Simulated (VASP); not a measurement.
Runs of VASP 6.6.1 on Cu. The structure is that of space group Fm-3m (No. 225), or close to it. The cells are those of the table. 

```csv
task,cell,k mesh,gap on the mesh (eV),pressure (GPa),relaxed volume (Å³/atom)
single point,"a = 2.566 Å, angles 60.0°, 1 atom",20 × 20 × 20,none,0.7,-
relaxation of cell and atoms,"relaxed from a = 2.565 Å, angles 60.0°, 1 atom",20 × 20 × 20,none,0.0,12.01
relaxation of cell and atoms,"relaxed from a = 2.524 Å, angles 60.0°, 1 atom",10 × 10 × 10,none,0.0,(b)
single point,"a = 2.565 Å, angles 60.0°, 1 atom",10 × 10 × 10,none,(a),-
single point,"a = 2.524 Å, angles 60.0°, 1 atom",8 × 8 × 8,none,9.5,-
```

Alike in all rows: level PBE; potentials or basis VASP PAW PBE potentials, release 64 (Cu); no spin polarisation; cutoff (eV) 600; smearing gaussian 0.1 eV.

Problem. Estimate the missing entries.

Solution. (a) 1.2; (b) 12.02.

Caveats: some runs use coarse meshes.

A gap of «none» marks levels without a gap at the run's occupations.

Wall times: PBE single point (3 runs), 9.2 to 51 s each; PBE cell relaxation (2 runs), 25 to 84 s each. They ran on one MPI rank of Intel Xeon 8259CL. Launch command: `mpirun -np 1 vasp_std > vasp.out`. The times give a sense of scale, and aren't a controlled comparison. The hosts were shared, so the times are rough.
